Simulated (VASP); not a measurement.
# BPd3Pb (Pm-3m) in VASP: single point with PBE

Aim: the single point of BPd3Pb with PBE.

All numbers are computed with VASP 6.6.1; they aren't measurements. Logs are shortened: lines on timing, memory, paths and dates and some standing lists are left out, and cuts for length are marked.

## 1. The cell of the first run

Symmetry: Pm-3m, No. 221, cubic system. The conventional cell has a = 4.268 Å, b = 4.268 Å, c = 4.268 Å, α = 90.00°, β = 90.00°, γ = 90.00°. Within 4.0 Å of Pb (site symmetry m-3m) lie 12 Pd at 3.02 Å and 8 B at 3.70 Å. Pd (site symmetry 4/mmm) has 2 B at 2.13 Å within 2.8 Å. B (site symmetry m-3m) has 6 Pd at 2.13 Å within 2.8 Å.

## 2. Single point, PBE

File POSCAR:

```
BPd3Pb
1.0
    4.2680420000      0.0000000000      0.0000000000
    0.0000000000      4.2680420000      0.0000000000
    0.0000000000      0.0000000000      4.2680420000
Pb Pd B
1 3 1
Direct
    0.0000000000      0.0000000000      0.0000000000
    0.0000000000      0.5000000000      0.5000000000
    0.5000000000      0.0000000000      0.5000000000
    0.5000000000      0.5000000000      0.0000000000
    0.5000000000      0.5000000000      0.5000000000
```

File INCAR.step1:

```
PREC     = Accurate       # precision mode
ENCUT    = 420            # plane-wave cutoff, eV
EDIFF    = 1E-6           # SCF threshold, eV
ISMEAR   = -1             # smearing method
SIGMA    = 0.1            # smearing width, eV
LREAL    = F              # projectors in reciprocal space
LASPH    = T              # aspherical terms in the spheres
NELM     = 120            # most SCF steps
ALGO     = Normal         # electronic algorithm
ISIF     = 2              # what is computed and relaxed
LWAVE    = F              # write WAVECAR
LCHARG   = T              # write CHGCAR
LMAXMIX  = 4              # l up to which the mixer works
GGA      = PE             # functional
NBANDS   = 32             # bands
GGA_COMPAT= F            
NEDOS    = 2001           # points of the DOS
LORBIT   = 11             # projections on sites
```

File KPOINTS.step1:

```
Automatic mesh
0
Gamma
  8 8 8
```

File INCAR.step2:

```
PREC     = Accurate       # precision mode
ENCUT    = 420            # plane-wave cutoff, eV
EDIFF    = 1E-6           # SCF threshold, eV
ISMEAR   = -5             # smearing method
SIGMA    = 0.1            # smearing width, eV
LREAL    = F              # projectors in reciprocal space
LASPH    = T              # aspherical terms in the spheres
NELM     = 120            # most SCF steps
ALGO     = Normal         # electronic algorithm
ISIF     = 2              # what is computed and relaxed
LWAVE    = F              # write WAVECAR
LCHARG   = F              # write CHGCAR
LMAXMIX  = 4              # l up to which the mixer works
GGA      = PE             # functional
LORBIT   = 11             # projections on sites
NEDOS    = 1001           # points of the DOS
ICHARG   = 11             # starting density
GGA_COMPAT= F
```

File KPOINTS.step2:

```
Automatic mesh
0
Gamma
  12 12 12
```

Potentials or basis: VASP PAW PBE potentials, release 64 (Pb_d, Pd, B).

Started as:

```bash
cat potpaw_PBE.64/Pb_d/POTCAR potpaw_PBE.64/Pd/POTCAR potpaw_PBE.64/B/POTCAR > POTCAR
cp INCAR.step1 INCAR
cp KPOINTS.step1 KPOINTS
mpirun -np 1 vasp_std > vasp.out
cp INCAR.step2 INCAR
cp KPOINTS.step2 KPOINTS
mpirun -np 1 vasp_std > vasp.out
```

OUTCAR:

```text
PREC = Accurate
   ENCUT = 420
   EDIFF = 1E-6
   ISMEAR = -5
   LREAL = F
   LASPH = T
   NELM = 120
   ISIF = 2
   GGA = PE
   LORBIT = 11
   ICHARG = 11

 ion  position               nearest neighbor table
   1  0.000  0.000  0.000-   2 3.02   3 3.02   4 3.02   2 3.02   3 3.02   2 3.02   4 3.02   2 3.02
                             3 3.02   4 3.02   3 3.02   4 3.02
   2  0.000  0.500  0.500-   5 2.13   5 2.13   4 3.02   1 3.02   1 3.02   4 3.02   1 3.02   3 3.02
                             1 3.02   3 3.02   4 3.02   3 3.02   4 3.02   3 3.02
   3  0.500  0.000  0.500-   5 2.13   5 2.13   4 3.02   1 3.02   1 3.02   4 3.02   2 3.02   4 3.02
                             2 3.02   4 3.02   1 3.02   2 3.02   1 3.02   2 3.02
   4  0.500  0.500  0.000-   5 2.13   5 2.13   3 3.02   1 3.02   2 3.02   3 3.02   2 3.02   1 3.02
                             3 3.02   3 3.02   1 3.02   2 3.02   2 3.02   1 3.02
   5  0.500  0.500  0.500-   2 2.13   3 2.13   4 2.13   4 2.13   3 2.13   2 2.13

  LATTYP: Found a simple cubic cell.
 ALAT       =     4.2680420000

  Lattice vectors:

 A1 = (   4.2680420000,   0.0000000000,   0.0000000000)
 A2 = (   0.0000000000,   4.2680420000,   0.0000000000)
 A3 = (   0.0000000000,   0.0000000000,   4.2680420000)

Analysis of symmetry for initial positions (statically):
=====================================================================
 Subroutine PRICEL returns:
 Original cell was already a primitive cell.

 Routine SETGRP: Setting up the symmetry group for a
 simple cubic supercell.

 Subroutine GETGRP returns: Found 48 space group operations
 (whereof 48 operations were pure point group operations)
 out of a pool of 48 trial point group operations.

The static configuration has the point symmetry O_h .

Analysis of symmetry for dynamics (positions and initial velocities):
=====================================================================
 Subroutine PRICEL returns:
 Original cell was already a primitive cell.

 Routine SETGRP: Setting up the symmetry group for a
 simple cubic supercell.

 Subroutine GETGRP returns: Found 48 space group operations
 (whereof 48 operations were pure point group operations)
 out of a pool of 48 trial point group operations.

The dynamic configuration has the point symmetry O_h .

 Subroutine INISYM returns: Found 48 space group operations
 (whereof 48 operations are pure point group operations),
 and found     1 'primitive' translations

----------------------------------------------------------------------------------------

                                     Primitive cell

  volume of cell :      77.7474

  direct lattice vectors                    reciprocal lattice vectors
     4.268042000  0.000000000  0.000000000     0.234299475  0.000000000  0.000000000
     0.000000000  4.268042000  0.000000000     0.000000000  0.234299475  0.000000000
     0.000000000  0.000000000  4.268042000     0.000000000  0.000000000  0.234299475

  length of vectors
     4.268042000  4.268042000  4.268042000     0.234299475  0.234299475  0.234299475

  position of ions in fractional coordinates (direct lattice)
     0.000000000  0.000000000  0.000000000
     0.000000000  0.500000000  0.500000000
     0.500000000  0.000000000  0.500000000
     0.500000000  0.500000000  0.000000000
     0.500000000  0.500000000  0.500000000

  ion indices of the primitive-cell ions
   primitive index   ion index
                 1           1
                 2           2
                 3           3
                 4           4
                 5           5

----------------------------------------------------------------------------------------

 KPOINTS: Automatic mesh

Automatic generation of k-mesh.
 Grid dimensions read from file:
 generate k-points for:   12   12   12

 Generating k-lattice:

  Cartesian coordinates                     Fractional coordinates (reciprocal lattice)
     0.019524956  0.000000000  0.000000000     0.083333333  0.000000000  0.000000000
     0.000000000  0.019524956  0.000000000     0.000000000  0.083333333  0.000000000
     0.000000000  0.000000000  0.019524956     0.000000000  0.000000000  0.083333333

  Length of vectors
     0.019524956  0.019524956  0.019524956

  Shift w.r.t. Gamma in fractional coordinates (k-lattice)
     0.000000000  0.000000000  0.000000000

 TETIRR: Found    854 inequivalent tetrahedra from    10368

 Subroutine IBZKPT returns following result:
 ===========================================

 Found     84 irreducible k-points:

 Following reciprocal coordinates:
            Coordinates               Weight
  0.000000  0.000000  0.000000      1.000000
  0.083333  0.000000  0.000000      6.000000
  0.166667  0.000000  0.000000      6.000000
  0.250000  0.000000  0.000000      6.000000
  0.333333  0.000000  0.000000      6.000000
  0.416667  0.000000  0.000000      6.000000
[... 16 lines left out ...]
  0.333333  0.333333  0.000000     12.000000
  0.416667  0.333333  0.000000     24.000000
 [... further k-points ...]
   k-points           NKPTS =     84   k-points in BZ     NKDIM =     84   number of bands    NBANDS=     28
   number of dos      NEDOS =   1001   number of ions     NIONS =      5
   total plane-waves  NPLWV =  27000
   dimension x,y,z NGX =    30 NGY =   30 NGZ =   30
   dimension x,y,z NGXF=    60 NGYF=   60 NGZF=   60
   ions per type =               1   3   1
   NGX,Y,Z   is equivalent  to a cutoff of  11.69, 11.69, 11.69 a.u.
   NGXF,Y,Z  is equivalent  to a cutoff of  23.37, 23.37, 23.37 a.u.
 SYSTEM =  unknown system
   PREC   = accura    normal or accurate (medium, high low for compatibility)
   ISTART =      0    job   : 0-new  1-cont  2-samecut
   ICHARG =     11    charge: 1-file 2-atom 10-const
   ISPIN  =      1    spin polarized calculation?
   LNONCOLLINEAR =      F non collinear calculations
   LSORBIT =      F    spin-orbit coupling
   LASPH  =      T    aspherical Exc in radial PAW
   ENCUT  =  420.0 eV  30.87 Ry    5.56 a.u.   7.13  7.13  7.13*2*pi/ulx,y,z
   NELM   =    120;   NELMIN=  2; NELMDL=  0     # of ELM steps
   EDIFF  = 0.1E-05   stopping-criterion for ELM
   LREAL  =      F    real-space projection
   EDIFFG = 0.1E-04   stopping-criterion for IOM
   NSW    =      0    number of steps for IOM
   IBRION =     -1    ionic relax: 0-MD 1-quasi-New 2-CG
   NFREE  =      0    steps in history (QN), initial steepest desc. (CG)
   ISIF   =      2    stress and relaxation
   ISYM   =      2    0-nonsym 1-usesym 2-fastsym
   POTIM  = 0.5000    time-step for ionic-motion
   TEBEG  =    0.0;   TEEND  =   0.0 temperature during run
   PSTRESS=    0.0 pullay stress
   NELECT =      47.0000    total number of electrons
   NUPDOWN=      -1.0000    fix difference up-down
   EMIN   =  10.00;   EMAX   =-10.00  energy-range for DOS
   EFERMI =   0.00;   METHOD = LEGACY
   ISMEAR =    -5;   SIGMA  =   0.10  broadening in eV -4-tet -1-fermi 0-gaus
   EFERMI_NEDOS =   21; number of points for ismear=-14 and -15
   IALGO  =     38    algorithm
   IMIX   =      4    mixing-type and parameters
     AMIX     =   0.40;   BMIX     =  1.00
     AMIX_MAG =   1.60;   BMIX_MAG =  1.00
  volume/ion in A,a.u.               =      15.55       104.93
  Fermi-wavevector in a.u.,A,eV,Ry     =   1.384242  2.615839 26.070485  1.916127
  Thomas-Fermi vector in A             =   2.508765
   LORBIT       =     11    0 simple, 1 ext, 2 COOP (PROOUT), +10 PAW based schemes
   GGA     = PE    functional components
   LHFCALC =     F    Hartree Fock is set to
   AEXX    =    0.0000 exact exchange contribution
   IVDW    =     0    specifies the selected vdW correction
   LEPSILON=     F    determine dielectric tensor
   LRPA    =     F    only Hartree local field effects (RPA)
 non-spin polarized calculation
 Fermi weights with tetrahedron method with Bloechl corrections
  energy-cutoff  :      420.00
  volume of cell :       77.75
 maximum number of plane-waves:      1568
 NGX is ok and might be reduce to    30

 number of electron      46.9999997 magnetization

 Free energy of the ion-electron system (eV)
  ---------------------------------------------------
  ext. energy  EPLUGINS =         0.00000000
  ---------------------------------------------------
  free energy    TOTEN  =       -26.60625831 eV

  energy without entropy =      -26.60625831  energy(sigma->0) =      -26.60625831

 E-fermi :   9.4474     XC(G=0): -12.2882

 val. band max:        9.4827019256   @ k =   0.5000   0.1667   0.1667
 cond. band min:       9.4361980151   @ k =   0.2500   0.2500   0.2500
 fundamental gap:     -0.0465039105
 Fermi energy:         9.4474454796

 k-point     1 :       0.0000    0.0000    0.0000
  band No.  band energies     occupation
      1      -7.3846      2.00000
      2      -7.3846      2.00000
      3      -7.3584      2.00000
      4      -7.3584      2.00000
      5      -7.3584      2.00000
      6      -1.6009      2.00000
[... 20 lines left out ...]
     27      11.8452      0.00000
     28      11.8452      0.00000

 k-point     2 :       0.0833    0.0000    0.0000
  band No.  band energies     occupation
      1      -7.3837      2.00000
      2      -7.3808      2.00000
      3      -7.3582      2.00000
      4      -7.3579      2.00000
      5      -7.3579      2.00000
      6      -1.5437      2.00000
[... 20 lines left out ...]
     27      11.9118      0.00000
     28      12.0580      0.00000

 k-point     3 :       0.1667    0.0000    0.0000
  band No.  band energies     occupation
      1      -7.3811      2.00000
      2      -7.3703      2.00000
      3      -7.3575      2.00000
      4      -7.3564      2.00000
      5      -7.3564      2.00000
      6      -1.3745      2.00000
[... 20 lines left out ...]
     27      12.0841      0.00000
     28      12.4736      0.00000

 k-point     4 :       0.2500    0.0000    0.0000
  band No.  band energies     occupation
      1      -7.3775      2.00000
      2      -7.3566      2.00000
      3      -7.3561      2.00000
      4      -7.3545      2.00000
      5      -7.3545      2.00000
      6      -1.1016      2.00000
[... 578 lines left out ...]
     27      13.2840      0.00000
     28      13.9970      0.00000

 k-point    23 :       0.3333    0.3333    0.0000
  band No.  band energies     occupation
      1      -7.3702      2.00000
      2      -7.3533      2.00000
      3      -7.3515      2.00000
      4      -7.3507      2.00000
      5      -7.3164      2.00000
      6       0.0069      2.00000
[... 20 lines left out ...]
     27      13.4156      0.00000
     28      14.0288      0.00000

 k-point    24 :       0.4167    0.3333    0.0000
  band No.  band energies     occupation
      1      -7.3734      2.00000
      2      -7.3516      2.00000
      3      -7.3508      2.00000
      4      -7.3499      2.00000
      5      -7.3080      2.00000
      6       0.3299      2.00000
[... 20 lines left out ...]
     27      13.6780      0.00000
     28      14.1756      0.00000

 [... further k-points ...]

------------------------ aborting loop because EDIFF is reached ----------------------------------------

  FORCE on cell =-STRESS in cart. coord.  units (eV):
  Direction    XX          YY          ZZ          XY          YZ          ZX
  --------------------------------------------------------------------------------------
  -------------------------------------------------------------------------------------
  Total        2.4971171      2.4971171      2.4971171      0.0000000      0.0000000      0.0000000
  in kB       51.4592474     51.4592474     51.4592474      0.0000000      0.0000000      0.0000000
  external PRESSURE =      51.4592474 kB  Pullay stress =       0.0000000 kB

 VOLUME and BASIS-vectors are now :
 -----------------------------------------------------------------------------
  energy-cutoff  :      420.00
  volume of cell :       77.75
      direct lattice vectors                 reciprocal lattice vectors
     4.268042000  0.000000000  0.000000000     0.234299475  0.000000000  0.000000000
     0.000000000  4.268042000  0.000000000     0.000000000  0.234299475  0.000000000
     0.000000000  0.000000000  4.268042000     0.000000000  0.000000000  0.234299475

 POSITION                                       TOTAL-FORCE (eV/Angst)
 -----------------------------------------------------------------------------------
      0.00000      0.00000      0.00000         0.000000      0.000000      0.000000
      0.00000      2.13402      2.13402         0.000000      0.000000      0.000000
      2.13402      0.00000      2.13402         0.000000      0.000000      0.000000
      2.13402      2.13402      0.00000         0.000000      0.000000      0.000000
      2.13402      2.13402      2.13402         0.000000      0.000000      0.000000
 -----------------------------------------------------------------------------------
    total drift:                                0.000000      0.000000     -0.000000

  FREE ENERGIE OF THE ION-ELECTRON SYSTEM (eV)
  ---------------------------------------------------
  free  energy   TOTEN  =       -26.6062583064 eV

  energy  without entropy=      -26.6062583064  energy(sigma->0) =      -26.60625831

 total charge

# of ion       s       p       d       tot
------------------------------------------
    1        1.285   0.828   9.844  11.957
    2        0.448   0.500   8.627   9.575
    3        0.448   0.500   8.627   9.575
    4        0.448   0.500   8.627   9.575
    5        0.744   1.030   0.000   1.775
--------------------------------------------------
tot          3.372   3.360  35.724  42.455
```

Wall time 3.4 min (1 thread of Intel Xeon 8481C, shared host); peak memory 0.25 GiB.

Results:

```
Valence electrons inside the program's atomic spheres : Pb 11.96; Pd 9.57; B 1.77
```

Caveat: spin-orbit coupling is left out, which moves the levels of the heavy elements.
